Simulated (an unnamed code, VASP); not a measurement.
Ti4C3: VASP beside the unnamed code

INCAR

```
ALGO = Normal
EDIFF = 1E-6
ENCUT = 520
GGA = PE
ISIF = 2
ISMEAR = 0
LASPH = T
LCHARG = F
LREAL = F
LWAVE = F
NBANDS = 39
NELM = 60
PREC = Accurate
SIGMA = 0.1
```

Contents of KPOINTS:

```
k-points
0
Gamma
  10 10 10
```

The input POSCAR:

```
Ti4C3
1.0
    4.2223488448      0.0000000000      0.0000000000
    0.0000000000      4.2223488448      0.0000000000
    0.0000000000      0.0000000000      4.2223488448
Ti C
4 3
Direct
    0.0000000000      0.0000000000      0.0000000000
    0.0000000000      0.5000000000      0.5000000000
    0.5000000000      0.0000000000      0.5000000000
    0.5000000000      0.5000000000      0.0000000000
    0.5000000000      0.0000000000      0.0000000000
    0.0000000000      0.5000000000      0.0000000000
    0.0000000000      0.0000000000      0.5000000000
```

Input for the unnamed code:

```yaml
crystal:
  lattice:
    - [4.2223488448, 0.0, 0.0]
    - [0.0, 4.2223488448, 0.0]
    - [0.0, 0.0, 4.2223488448]
  atoms:
    - { symbol: Ti, position: [0.0, 0.0, 0.0] }
    - { symbol: Ti, position: [0.0, 0.5, 0.5] }
    - { symbol: Ti, position: [0.5, 0.0, 0.5] }
    - { symbol: Ti, position: [0.5, 0.5, 0.0] }
    - { symbol: C, position: [0.5, 0.0, 0.0] }
    - { symbol: C, position: [0.0, 0.5, 0.0] }
    - { symbol: C, position: [0.0, 0.0, 0.5] }
basis:
  ecutwfc: 420
kpoints:
  mp_grid: { grid: [10, 10, 10] }
hamiltonian:
  xc: pbe
scf:
  occupations: { method: gaussian, width: 0.1 }
output:
  forces: true
  stress: true
  eigenvalues: true
```

Alike in both runs: task single point; functional PBE; k mesh 10 × 10 × 10; occupations gaussian, width 0.1 eV; no spin polarisation.

|  | VASP | unnamed code |
| --- | --- | --- |
| version | VASP 6.6.1 | unnamed code |
| potentials or method | VASP PAW PBE potentials, release 64 (Ti_sv, C) | scalar-relativistic, plane waves, PAW |
| plane-wave cutoff (eV) | 520 | 420 |
| valence electrons in the cell | 60 | 60 |

```csv
,VASP,unnamed code,unnamed code less VASP
gap on the k mesh at the Fermi level (eV),none,none,-
pressure (GPa),15.3,15.2,-0.10
```

A gap of «none» marks a metal or a gap that the smearing closes.

Time and hardware:

|  | VASP | unnamed code |
| --- | --- | --- |
| wall time | not given | 4 s |
| run on | 1 core | 1 thread |
| processor | Intel Xeon 8259CL | Intel Xeon 6975P-C (Granite Rapids) |
| launch command | `mpirun -np 1 vasp_std > vasp.out` | `dft run input.yaml --threads 1 --pin off --max-ram 2048MiB --backend cpu --events-out ev --progress --plain --runs-dir out` |

Each run was timed once on a host shared with other jobs, which can slow it. A time includes anything else that the run computed. The unnamed code was a development build. These times show the scale of the cost.
